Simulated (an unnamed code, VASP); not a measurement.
**Two plane-wave programs on Mg**

```
CELL_PARAMETERS angstrom
0.00000 3.34649 3.34649
3.34649 0.00000 3.34649
3.34649 3.34649 0.00000
ATOMIC_POSITIONS crystal
Mg 0.12500 0.12500 0.12500
Mg 0.87500 0.87500 0.87500
```

Alike in both runs: functional LDA; k mesh 9 × 9 × 9; occupations fermi-dirac, width 0.1 eV; no spin polarisation.

The unnamed code relaxed the structure, and its values are those at the end. VASP's run is a single point on that final structure, the one shown.

```csv
,VASP,unnamed code
version,VASP 6.6.1,unnamed code
potentials or method,"VASP PAW LDA potentials, release 64 (Mg), cutoff 520 eV","plane waves (420 eV) with PAW, scalar-relativistic"
valence electrons in the cell,4,20
```

```csv
,VASP,unnamed code,unnamed code less VASP
pressure (GPa),-0.1,0.0,+0.10
```

LDA's correlation is that of Perdew and Zunger in VASP and of Perdew and Wang (1992) in the unnamed code. VASP's potentials hold 4 valence electrons a cell and the unnamed code's 20, so a difference there can come from the potentials and not from the codes.

Cost of the runs:

- unnamed code: 2.2 s of wall time on 2 threads of an Intel Xeon Platinum 8559C (Emerald Rapids), started by `dft run input.yaml --threads 2 --pin off --max-ram 5120MiB --backend cpu --events-out ev --progress --plain --runs-dir out`.

Each run was timed once on a shared host, so it is rough. The unnamed code's time covers its whole relaxation, of 5 steps. The unnamed code was a development build.
